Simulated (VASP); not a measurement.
Here is a VASP 6.6.1 calculation.

The input INCAR:

```
SYSTEM = Sb
ALGO = Normal ; EDIFF = 1E-6
ENCUT = 500 ; GGA = PE
GGA_COMPAT = .FALSE. ; ISIF = 2
ISMEAR = -1 ; LASPH = .TRUE.
LCHARG = .FALSE. ; LREAL = .FALSE.
LWAVE = .FALSE. ; NBANDS = 8
NELM = 120 ; PREC = Accurate
SIGMA = 0.1
```

The input KPOINTS:

```
k-points
0
G
  18 18 18
  0 0 0
```

Contents of POSCAR:

```
Sb
1.0
    0.0000000000      1.7967259828      1.7967259828
    1.7967259828      0.0000000000      1.7967259828
    1.7967259828      1.7967259828      0.0000000000
Sb
1
Direct
    0.0000000000      0.0000000000      0.0000000000
```

Potentials or basis: VASP PAW PBE potentials, release 64 (Sb).

Launch:

```console
$ cat potpaw_PBE.64/Sb/POTCAR > POTCAR
$ mpirun -np 1 vasp_std > vasp.out
```

Predict the band gap on the k mesh.

zero (an odd number of electrons rules out a gap without spin polarisation).

What does it give for the pressure?

383.4 GPa.

Caveat: the cell stands under pressure; spin-orbit coupling is left out, which moves the levels of the heavy elements; an odd number of electrons without spin polarisation forces a metal; a magnetic or distorted state may lie lower.

Time and hardware: the PBE single point behind this needed 16 s of wall time on one MPI rank of Intel Xeon 8481C. The host was shared with other jobs.
